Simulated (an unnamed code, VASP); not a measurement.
Two plane-wave programs on CaF2

INCAR

```
SYSTEM = CaF2
PREC = Accurate ; ENCUT = 600
EDIFF = 1E-6 ; ISMEAR = 0
SIGMA = 0.05 ; LREAL = .False.
LASPH = .True. ; NELM = 120
ALGO = Normal ; ISIF = 2
LWAVE = .False. ; LCHARG = .False.
GGA = PE ; NBANDS = 19
GGA_COMPAT = .False.
```

File KPOINTS:

```
regular mesh
0
Gamma
  10 10 10
  0 0 0
```

File POSCAR:

```
CaF2
1.0
    0.0000000000      2.3859666443      3.5789499665
    2.3859666443      0.0000000000      3.5789499665
    2.3859666443      2.3859666443      0.0000000000
Ca F
1 2
Direct
    0.0000000000      0.0000000000      0.0000000000
    0.2500000000      0.2500000000      0.2500000000
    0.7500000000      0.7500000000      0.7500000000
```

Input for the unnamed code:

```yaml
crystal:
  lattice:
    - [0.0, 2.3859666443, 3.5789499665]
    - [2.3859666443, 0.0, 3.5789499665]
    - [2.3859666443, 2.3859666443, 0.0]
  atoms:
    - { symbol: Ca, position: [0.0, 0.0, 0.0] }
    - { symbol: F, position: [0.25, 0.25, 0.25] }
    - { symbol: F, position: [0.75, 0.75, 0.75] }
basis:
  ecutwfc: 420
kpoints:
  mp_grid: { grid: [10, 10, 10] }
hamiltonian:
  xc: pbe
scf:
  occupations: { method: gaussian, width: 0.05 }
output:
  forces: true
  stress: true
  eigenvalues: true
  write_density: true
  write_potential: true
  elf: true
  volumetric_format: npy
```

Alike in both runs: task single point; functional PBE; k mesh 10 × 10 × 10; occupations gaussian, width 0.05 eV; no spin polarisation.

|  | VASP | unnamed code |
| --- | --- | --- |
| version | VASP 6.6.1 | unnamed code |
| potentials or method | VASP PAW PBE potentials, release 64 (Ca_sv, F), cutoff 600 eV | scalar-relativistic, plane waves, PAW |
| valence electrons in the cell | 24 | 24 |

VASP gave:

```
gap on the k mesh at the Fermi level (eV)                     : 2.86
least direct gap on the mesh (eV)                             : 3.21
pressure (GPa)                                                : 2.5
traceless stress, the component that is largest in VASP (GPa) : -43.57
```

**Question.** Which values does the unnamed code return?

**Answer.** gap on the k mesh at the Fermi level (eV): 2.88; least direct gap on the mesh (eV): 3.23; pressure (GPa): 2.5; traceless stress, the component that is largest in VASP (GPa): -43.71.

Time and hardware:

|  | unnamed code | VASP |
| --- | --- | --- |
| wall time | 12 s | not given |
| run on | 1 thread | 1 core |
| processor | Intel Xeon at 2.5 GHz (Skylake/Cascade Lake) | Intel Xeon 8259CL |
| launch command | `dft run input.yaml --threads 1 --pin off --max-ram 2560MiB --backend cpu --events-out ev --progress --plain --runs-dir out` | `mpirun -np 1 vasp_std > vasp.out` |

Each time is that of a single run on a host shared with other jobs, which can slow it. A run may also have computed things that aren't shown. The unnamed code was a development build.
